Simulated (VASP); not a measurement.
**Al2BSe: single point with PBE**

Al2BSe:

```
Al B Se
1.0
     3.56391    0.00000    0.00000
    -1.78195    3.08643    0.00000
     0.00000    0.00000    5.58523
Al B Se
2 1 1
Direct
  0.33333 0.66667 0.83306
  0.66667 0.33333 0.16694
  0.00000 0.00000 0.00000
  0.00000 0.00000 0.50000
```

- Program: VASP 6.6.1
- Task: single point
- Functional: PBE
- Potentials or basis: VASP PAW PBE potentials, release 64 (Al, B, Se)
- Cutoff: 500 eV
- k mesh: 6 × 6 × 4
- Occupations: gaussian, width 0.1 eV
- Spin: no spin polarisation

```json
{
 "Pressure": "0.1 GPa",
 "Band gap on the k mesh": "zero (an odd number of electrons rules out a gap without spin polarisation)"
}
```

Forces in eV/Å, atoms in the order of the input:
```
Al   0.000  0.000  0.003
Al   0.000  0.000 -0.003
B    0.000  0.000  0.000
Se   0.000  0.000  0.000
```

Levels at points of the mesh, in eV from the Fermi level:
```csv
k point,band 6,band 7,band 8,band 9,band 10,band 11
"(0.00, 0.00, 0.00)",0.43,0.43,1.65,2.00,3.13,3.13
"(0.50, 0.00, 0.00)",-3.42,-1.95,-1.00,0.59,3.08,4.13
"(0.00, 0.00, 0.50)",-1.22,-0.59,-0.59,2.45,3.58,3.58
"(0.50, 0.00, 0.50)",-2.46,-2.19,-1.47,0.92,1.11,2.97
```

Wall time 27 s on 1 thread of Intel(R) Xeon(R) Processor (Emerald Rapids), on a shared host, peak memory 0.18 GiB.

Caveat: an odd number of electrons without spin polarisation forces a metal; a magnetic or distorted state may lie lower.
